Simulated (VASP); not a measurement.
HfC, 2 atoms in the cell. The structure is cubic, space group Fm-3m (No. 225). Conventional cell: a = 4.651 Å, b = 4.651 Å, c = 4.651 Å, α = 90.00°, β = 90.00°, γ = 90.00°. Hf (site symmetry m-3m) has 6 C at 2.33 Å within 3.1 Å. Within 3.1 Å of C (site symmetry m-3m) lie 6 Hf at 2.33 Å. 

```yaml
Program: VASP 6.6.1
Task: single point
Functional: PBE
Potentials_or_basis: VASP PAW PBE potentials, release 64 (Hf_pv, C)
Cutoff: 600 eV
k_mesh: 10 × 10 × 10
Occupations: methfessel-paxton, width 0.1 eV
Spin: no spin polarisation
Dipole_correction: no
Further_INCAR_settings: ALGO = Normal; EDIFF = 1e-06; NBANDS = 14
```

Potentials or basis: VASP PAW PBE potentials, release 64 (Hf_pv, C).

The run is started by

```console
$ cat potpaw_PBE.64/Hf_pv/POTCAR potpaw_PBE.64/C/POTCAR > POTCAR
$ mpirun -np 1 vasp_std > vasp.out
```

Hardware: 1 thread of Intel(R) Xeon(R) Processor (Emerald Rapids), with other jobs on the host.

Problem. How long does it take, and how much memory?

Solution. Wall time 19 s on 1 thread of Intel(R) Xeon(R) Processor (Emerald Rapids), on a shared host, peak memory 0.17 GiB. Counts: scf iterations 12, k points 47.
